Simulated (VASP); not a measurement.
Set up this calculation in VASP 6.6.1, as the native input.

```
Task                   : single point
Functional             : r2SCAN
Potentials or basis    : VASP PAW PBE potentials, release 64 (Sr_sv, H, Pb_d)
Cutoff                 : 520 eV
k mesh                 : 4 × 4 × 4
Occupations            : gaussian, width 0.1 eV
Spin                   : no spin polarisation
Dipole correction      : no
Further INCAR settings : ALGO = Normal; EDIFF = 1e-06; NBANDS = 23
```

SrH4Pb:

```
Sr H Pb
1.0
     0.00000    3.44678    3.44678
     3.44678    0.00000    3.44678
     3.44678    3.44678    0.00000
Sr H Pb
1 4 1
Direct
  0.25000 0.25000 0.25000
  0.62577 0.12269 0.62577
  0.62577 0.62577 0.12269
  0.62577 0.62577 0.62577
  0.12269 0.62577 0.62577
  0.00000 0.00000 0.00000
```

The input as run:

POSCAR

```
SrH4Pb
1.0
    0.0000000000      3.4467759290      3.4467759290
    3.4467759290      0.0000000000      3.4467759290
    3.4467759290      3.4467759290      0.0000000000
Sr H Pb
1 4 1
Direct
    0.2500000000      0.2500000000      0.2500000000
    0.6257700000      0.1226900000      0.6257700000
    0.6257700000      0.6257700000      0.1226900000
    0.6257700000      0.6257700000      0.6257700000
    0.1226900000      0.6257700000      0.6257700000
    0.0000000000      0.0000000000      0.0000000000
```

INCAR.step1

```
PREC = Accurate ; ENCUT = 520
ISMEAR = 0 ; SIGMA = 0.1
LREAL = False ; LASPH = True
NELM = 100 ; NBANDS = 23
GGA = PE ; ALGO = Normal
EDIFF = 1E-4 ; LWAVE = True
LCHARG = False
```

INCAR.step2

```
PREC = Accurate ; ENCUT = 520
EDIFF = 1E-6 ; ISMEAR = 0
SIGMA = 0.1 ; LREAL = False
LASPH = True ; NELM = 100
ALGO = Normal ; ISIF = 2
LWAVE = False ; LCHARG = True
METAGGA = R2SCAN ; LMIXTAU = True
LELF = True ; LVHAR = True
NBANDS = 23 ; ISTART = 1
```

KPOINTS

```
Automatic mesh
0
Gamma
  4 4 4
```

Potentials or basis: VASP PAW PBE potentials, release 64 (Sr_sv, H, Pb_d).

Run with:

```console
$ cat potpaw_PBE.64/Sr_sv/POTCAR potpaw_PBE.64/H/POTCAR potpaw_PBE.64/Pb_d/POTCAR > POTCAR
$ cp INCAR.step1 INCAR
$ mpirun -np 1 vasp_std > vasp.out
$ cp INCAR.step2 INCAR
$ mpirun -np 1 vasp_std > vasp.out
```

Results of the run:

| Item | Value |
| --- | --- |
| Pressure | 0.4 GPa |
| Largest force | 0.057 eV/Å |
| Band gap on the k mesh | 0.49 eV (least direct gap 0.77 eV) |

Caveat: the PAW data sets were made with another functional, which shifts forces and pressure a little; spin-orbit coupling is left out, which moves the levels of the heavy elements.

It took 110 s on 1 thread of Oxide Virtual Turin-like Processor (shared host), peak memory 0.19 GiB.
